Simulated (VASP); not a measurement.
# Ni (Pm-3m) in VASP: notebook

Ni is run at these levels: PBEsol; tasks: single point, relaxation of cell and atoms.

Program: VASP 6.6.1. These are calculated values, not measurements. Logs are shortened: lines on timing, memory, paths and dates and some standing lists are left out, and cuts for length are marked.

## Step 1: The cell of the first run

It takes space group Pm-3m (No. 221, cubic). The conventional cell has a = 2.288 Å, b = 2.288 Å, c = 2.288 Å, α = 90.00°, β = 90.00°, γ = 90.00°. Within 3.0 Å of Ni (site symmetry m-3m) lie 6 Ni at 2.29 Å.

This isn't the form of Ni at room conditions, which is fcc.

## Step 2: Single point, PBEsol, collinear spin, ferromagnetic start

File INCAR:

```
SYSTEM = Ni
ALGO = Normal ; EDIFF = 1E-6
ENCUT = 600 ; GGA = PS
GGA_COMPAT = .False. ; ISIF = 2
ISMEAR = 0 ; ISPIN = 2
LASPH = .True. ; LCHARG = .True.
LELF = .True. ; LMAXMIX = 4
LORBIT = 11 ; LREAL = .False.
LVHAR = .True. ; LWAVE = .False.
MAGMOM = 1.5 ; NBANDS = 15
NELM = 200 ; PREC = Accurate
SIGMA = 0.05
```

File KPOINTS:

```
k-points
0
Gamma
  9 9 9
  0 0 0
```

File POSCAR:

```
Ni
1.0
    2.2882051936      0.0000000000      0.0000000000
    0.0000000000      2.2882051936      0.0000000000
    0.0000000000      0.0000000000      2.2882051936
Ni
1
Direct
    0.0000000000      0.0000000000      0.0000000000
```

Potentials or basis: VASP PAW PBE potentials, release 64 (Ni).

On the command line:

```
$ cat potpaw_PBE.64/Ni/POTCAR > POTCAR
$ mpirun -np 1 vasp_std > vasp.out
```

OUTCAR:

```text
SYSTEM = Ni
   EDIFF = 1E-6
   ENCUT = 600
   GGA = PS
   ISIF = 2
   ISMEAR = 0
   ISPIN = 2
   LASPH = .True.
   LORBIT = 11
   LREAL = .False.
   NELM = 200
   PREC = Accurate

 ion  position               nearest neighbor table
   1  0.000  0.000  0.000-

  LATTYP: Found a simple cubic cell.
 ALAT       =     2.2882051936

  Lattice vectors:

 A1 = (   2.2882051936,   0.0000000000,   0.0000000000)
 A2 = (   0.0000000000,   2.2882051936,   0.0000000000)
 A3 = (   0.0000000000,   0.0000000000,   2.2882051936)

Analysis of symmetry for initial positions (statically):
=====================================================================
 Subroutine PRICEL returns:
 Original cell was already a primitive cell.

 Routine SETGRP: Setting up the symmetry group for a
 simple cubic supercell.

 Subroutine GETGRP returns: Found 48 space group operations
 (whereof 48 operations were pure point group operations)
 out of a pool of 48 trial point group operations.

The static configuration has the point symmetry O_h .

Analysis of symmetry for dynamics (positions and initial velocities):
=====================================================================
 Subroutine PRICEL returns:
 Original cell was already a primitive cell.

 Routine SETGRP: Setting up the symmetry group for a
 simple cubic supercell.

 Subroutine GETGRP returns: Found 48 space group operations
 (whereof 48 operations were pure point group operations)
 out of a pool of 48 trial point group operations.

The dynamic configuration has the point symmetry O_h .

Analysis of structural, dynamic, and magnetic symmetry:
=====================================================================
 Subroutine PRICEL returns:
 Original cell was already a primitive cell.

 Routine SETGRP: Setting up the symmetry group for a
 simple cubic supercell.

 Subroutine GETGRP returns: Found 48 space group operations
 (whereof 48 operations were pure point group operations)
 out of a pool of 48 trial point group operations.

The overall configuration has the point symmetry O_h .

 Subroutine INISYM returns: Found 48 space group operations
 (whereof 48 operations are pure point group operations),
 and found     1 'primitive' translations

----------------------------------------------------------------------------------------

                                     Primitive cell

  volume of cell :      11.9808

  direct lattice vectors                    reciprocal lattice vectors
     2.288205194  0.000000000  0.000000000     0.437023744  0.000000000  0.000000000
     0.000000000  2.288205194  0.000000000     0.000000000  0.437023744  0.000000000
     0.000000000  0.000000000  2.288205194     0.000000000  0.000000000  0.437023744

  length of vectors
     2.288205194  2.288205194  2.288205194     0.437023744  0.437023744  0.437023744

  position of ions in fractional coordinates (direct lattice)
     0.000000000  0.000000000  0.000000000

  ion indices of the primitive-cell ions
   primitive index   ion index
                 1           1

----------------------------------------------------------------------------------------

 KPOINTS: k-points

Automatic generation of k-mesh.
 Grid dimensions read from file:
 generate k-points for:    9    9    9

 Generating k-lattice:

  Cartesian coordinates                     Fractional coordinates (reciprocal lattice)
     0.048558194  0.000000000  0.000000000     0.111111111  0.000000000  0.000000000
     0.000000000  0.048558194  0.000000000     0.000000000  0.111111111  0.000000000
     0.000000000  0.000000000  0.048558194     0.000000000  0.000000000  0.111111111

  Length of vectors
     0.048558194  0.048558194  0.048558194

  Shift w.r.t. Gamma in fractional coordinates (k-lattice)
     0.000000000  0.000000000  0.000000000

 Subroutine IBZKPT returns following result:
 ===========================================

 Found     35 irreducible k-points:

 Following reciprocal coordinates:
            Coordinates               Weight
  0.000000  0.000000  0.000000      1.000000
  0.111111  0.000000  0.000000      6.000000
  0.222222  0.000000  0.000000      6.000000
  0.333333  0.000000  0.000000      6.000000
  0.444444  0.000000  0.000000      6.000000
  0.111111  0.111111  0.000000     12.000000
[... 16 lines left out ...]
  0.333333  0.333333  0.111111     24.000000
  0.444444  0.333333  0.111111     48.000000
 [... further k-points ...]
   k-points           NKPTS =     35   k-points in BZ     NKDIM =     35   number of bands    NBANDS=     15
   number of dos      NEDOS =    301   number of ions     NIONS =      1
   total plane-waves  NPLWV =   5832
   dimension x,y,z NGX =    18 NGY =   18 NGZ =   18
   dimension x,y,z NGXF=    36 NGYF=   36 NGZF=   36
   ions per type =               1
   NGX,Y,Z   is equivalent  to a cutoff of  13.08, 13.08, 13.08 a.u.
   NGXF,Y,Z  is equivalent  to a cutoff of  26.16, 26.16, 26.16 a.u.
 SYSTEM =  Ni
   PREC   = accura    normal or accurate (medium, high low for compatibility)
   ISTART =      0    job   : 0-new  1-cont  2-samecut
   ICHARG =      2    charge: 1-file 2-atom 10-const
   ISPIN  =      2    spin polarized calculation?
   LNONCOLLINEAR =      F non collinear calculations
   LSORBIT =      F    spin-orbit coupling
   LASPH  =      T    aspherical Exc in radial PAW
   ENCUT  =  600.0 eV  44.10 Ry    6.64 a.u.   4.57  4.57  4.57*2*pi/ulx,y,z
   NELM   =    200;   NELMIN=  2; NELMDL= -5     # of ELM steps
   EDIFF  = 0.1E-05   stopping-criterion for ELM
   LREAL  =      F    real-space projection
   EDIFFG = 0.1E-04   stopping-criterion for IOM
   NSW    =      0    number of steps for IOM
   IBRION =     -1    ionic relax: 0-MD 1-quasi-New 2-CG
   NFREE  =      0    steps in history (QN), initial steepest desc. (CG)
   ISIF   =      2    stress and relaxation
   ISYM   =      2    0-nonsym 1-usesym 2-fastsym
   POTIM  = 0.5000    time-step for ionic-motion
   TEBEG  =    0.0;   TEEND  =   0.0 temperature during run
   PSTRESS=    0.0 pullay stress
   NELECT =      10.0000    total number of electrons
   NUPDOWN=      -1.0000    fix difference up-down
   EMIN   =  10.00;   EMAX   =-10.00  energy-range for DOS
   EFERMI =   0.00;   METHOD = LEGACY
   ISMEAR =     0;   SIGMA  =   0.05  broadening in eV -4-tet -1-fermi 0-gaus
   EFERMI_NEDOS =   21; number of points for ismear=-14 and -15
   IALGO  =     38    algorithm
   IMIX   =      4    mixing-type and parameters
     AMIX     =   0.40;   BMIX     =  1.00
     AMIX_MAG =   1.60;   BMIX_MAG =  1.00
  volume/ion in A,a.u.               =      11.98        80.85
  Fermi-wavevector in a.u.,A,eV,Ry     =   1.541392  2.912809 32.325951  2.375890
  Thomas-Fermi vector in A             =   2.647345
   LORBIT       =     11    0 simple, 1 ext, 2 COOP (PROOUT), +10 PAW based schemes
   GGA     = PS    functional components
   LHFCALC =     F    Hartree Fock is set to
   AEXX    =    0.0000 exact exchange contribution
   IVDW    =     0    specifies the selected vdW correction
   LEPSILON=     F    determine dielectric tensor
   LRPA    =     F    only Hartree local field effects (RPA)
 spin polarized calculation
 Gauss-broadening in eV      SIGMA  =   0.05
  energy-cutoff  :      600.00
  volume of cell :       11.98
 maximum number of plane-waves:       413
   NGX =  9   NGY =  9   NGZ =  9

 number of electron      10.0000002 magnetization       0.4967226

 Free energy of the ion-electron system (eV)
  ---------------------------------------------------
  ext. energy  EPLUGINS =         0.00000000
  ---------------------------------------------------
  free energy    TOTEN  =        -5.37972965 eV

  energy without entropy =       -5.37749236  energy(sigma->0) =       -5.37861100

 E-fermi :   7.8980     XC(G=0): -12.7797

 val. band max:        7.8969862598   @ k =   0.4444   0.3333   0.2222
 cond. band min:       7.9090183384   @ k =   0.1111   0.1111   0.1111
 fundamental gap:      0.0120320786
 Fermi energy:         7.8979757435

 spin component 1

 k-point     1 :       0.0000    0.0000    0.0000
  band No.  band energies     occupation
      1      -0.4491      1.00000
      2       4.1352      1.00000
      3       4.1352      1.00000
      4       7.5868      1.00000
      5       7.5868      1.00000
      6       7.5868      1.00000
      7      27.8823      0.00000
      8      27.8823      0.00000
      9      27.8823      0.00000
     10      31.8169      0.00000
     11      31.8169      0.00000
     12      36.2382      0.00000
     13      50.5204      0.00000
     14      50.5204      0.00000
     15      50.5204      0.00000
[... 397 lines left out ...]
 k-point    24 :       0.4444    0.3333    0.1111
  band No.  band energies     occupation
      1       3.9369      1.00000
      2       5.1127      1.00000
      3       6.2779      1.00000
      4       6.4983      1.00000
      5       7.3027      1.00000
      6      10.8436      0.00000
      7      13.9948      0.00000
      8      21.6676      0.00000
      9      24.4775      0.00000
     10      32.6848      0.00000
     11      36.0985      0.00000
     12      41.1713      0.00000
     13      43.5509      0.00000
     14      46.8804      0.00000
     15      49.3364      0.00000

 [... further k-points ...]

 spin component 2

 k-point     1 :       0.0000    0.0000    0.0000
  band No.  band energies     occupation
      1      -0.3944      1.00000
      2       4.4784      1.00000
      3       4.4784      1.00000
      4       8.2134      0.00000
      5       8.2134      0.00000
      6       8.2134      0.00000
      7      27.9827      0.00000
      8      27.9827      0.00000
      9      27.9827      0.00000
     10      31.9153      0.00000
     11      31.9153      0.00000
     12      36.2866      0.00000
     13      50.5776      0.00000
     14      50.5776      0.00000
     15      50.5776      0.00000
[... 397 lines left out ...]
 k-point    24 :       0.4444    0.3333    0.1111
  band No.  band energies     occupation
      1       4.3326      1.00000
      2       5.4533      1.00000
      3       6.8356      1.00000
      4       7.0085      1.00000
      5       7.7428      0.99999
      6      11.0473      0.00000
      7      14.1608      0.00000
      8      21.8275      0.00000
      9      24.6276      0.00000
     10      32.7538      0.00000
     11      36.2028      0.00000
     12      41.2099      0.00000
     13      43.6610      0.00000
     14      46.9809      0.00000
     15      49.5588      0.00000

 [... further k-points ...]

------------------------ aborting loop because EDIFF is reached ----------------------------------------

  FORCE on cell =-STRESS in cart. coord.  units (eV):
  Direction    XX          YY          ZZ          XY          YZ          ZX
  --------------------------------------------------------------------------------------
  -------------------------------------------------------------------------------------
  Total       -0.0134235     -0.0134235     -0.0134235     -0.0000000     -0.0000000      0.0000000
  in kB       -1.7951111     -1.7951111     -1.7951111     -0.0000000     -0.0000000      0.0000000
  external PRESSURE =      -1.7951111 kB  Pullay stress =       0.0000000 kB

 VOLUME and BASIS-vectors are now :
 -----------------------------------------------------------------------------
  energy-cutoff  :      600.00
  volume of cell :       11.98
      direct lattice vectors                 reciprocal lattice vectors
     2.288205194  0.000000000  0.000000000     0.437023744  0.000000000  0.000000000
     0.000000000  2.288205194  0.000000000     0.000000000  0.437023744  0.000000000
     0.000000000  0.000000000  2.288205194     0.000000000  0.000000000  0.437023744

 POSITION                                       TOTAL-FORCE (eV/Angst)
 -----------------------------------------------------------------------------------
      0.00000      0.00000      0.00000         0.000000      0.000000      0.000000
 -----------------------------------------------------------------------------------
    total drift:                                0.000000      0.000000     -0.000000

  FREE ENERGIE OF THE ION-ELECTRON SYSTEM (eV)
  ---------------------------------------------------
  free  energy   TOTEN  =        -5.3797296473 eV

  energy  without entropy=       -5.3774923580  energy(sigma->0) =       -5.37861100

 total charge

# of ion       s       p       d       tot
------------------------------------------
    1        0.531   0.427   8.373   9.330

 magnetization (x)

# of ion       s       p       d       tot
------------------------------------------
    1        0.003   0.003   0.488   0.494
```

Run time: 16 s. Hardware: 1 thread of AMD EPYC (Zen 4), shared host; peak memory 0.1 GiB.

What came out:

* Free energy: -5.3797 eV
* Pressure: -0.2 GPa
* Net moment: 0.50 μB per cell
* Site moments: Ni +0.49 μB
* Valence electrons inside the program's atomic spheres: Ni 9.33

Levels at points of the mesh, in eV from the Fermi level:
Spin up:
| k point | band 3 | band 4 | band 5 | band 6 | band 7 | band 8 |
| --- | --- | --- | --- | --- | --- | --- |
| (0.00, 0.00, 0.00) | -3.76 | -0.31 | -0.31 | -0.31 | 19.98 | 19.98 |
Spin down:
```csv
k point,band 2,band 3,band 4,band 5,band 6,band 7,band 8,band 9
"(0.00, 0.00, 0.00)",-3.42,-3.42,0.32,0.32,0.32,20.08,20.08,20.08
```

Caveat: the PAW data sets were made with another functional, which shifts forces and pressure a little.

## Step 3: Relaxation of cell and atoms, PBEsol, collinear spin, ferromagnetic start

This run uses another cell than the first one, of 12.01 Å³/atom.

File INCAR:

```
  PREC = Accurate
  ENCUT = 600
  EDIFF = 1E-7
  ISMEAR = 0
  SIGMA = 0.05
  LREAL = False
  LASPH = True
  NELM = 200
  ALGO = Normal
  ISIF = 3
  LWAVE = False
  LCHARG = False
  ISPIN = 2
  MAGMOM = 1.5
  LORBIT = 11
  LMAXMIX = 4
  GGA = PS
  IBRION = 2
  NSW = 50
  EDIFFG = -0.01
  GGA_COMPAT = False
  NELMIN = 4
```

File KPOINTS:

```
regular mesh
0
Gamma
  9 9 9
```

File POSCAR:

```
Ni
1.0
    2.2900000000      0.0000000000      0.0000000000
    0.0000000000      2.2900000000      0.0000000000
    0.0000000000      0.0000000000      2.2900000000
Ni
1
Direct
    0.0000000000      0.0000000000      0.0000000000
```

Potentials or basis: VASP PAW PBE potentials, release 64 (Ni).

On the command line:

```
$ cat potpaw_PBE.64/Ni/POTCAR > POTCAR
$ mpirun -np 1 vasp_std > vasp.out
```

It took 26 s on 1 thread of Intel Xeon (Emerald Rapids), shared host; peak memory 0.13 GiB.

It converged, with:

| Item | Value |
| --- | --- |
| Free energy | -5.3798 eV |
| Relaxed volume | 11.97 Å³/atom |
| Relaxed cell | a = 2.287 Å, b = 2.287 Å, c = 2.287 Å, α = 90.00°, β = 90.00°, γ = 90.00° |
| Space group after relaxing (to 0.1 Å) | Pm-3m (No. 221) |
| Energy gained by relaxing | 0.1 meV/atom |
| Ionic steps | 3 |
| Pressure after relaxing | 0.0 GPa |
| Net moment | 0.50 μB per cell |
| Site moments | Ni +0.49 μB |
| Valence electrons inside the program's atomic spheres | Ni 9.33 |

Final structure:
```
CELL_PARAMETERS angstrom
2.28737 0.00000 0.00000
0.00000 2.28737 0.00000
0.00000 0.00000 2.28737
ATOMIC_POSITIONS crystal
Ni 0.00000 0.00000 0.00000
```

Levels at points of the mesh, in eV from the Fermi level:
Spin up:
```tsv
k point	band 2	band 3	band 4	band 5	band 6	band 7	band 8	band 9
(0.00, 0.00, 0.00)	-3.77	-3.77	-0.31	-0.31	-0.31	20.00	20.00	20.00
```
Spin down:
```tsv
k point	band 1	band 2	band 3	band 4	band 5	band 6	band 7	band 8	band 9	band 10
(0.00, 0.00, 0.00)	-8.30	-3.42	-3.42	0.32	0.32	0.32	20.10	20.10	20.10	24.03
```

Caveat: the PAW data sets were made with another functional, which shifts forces and pressure a little.
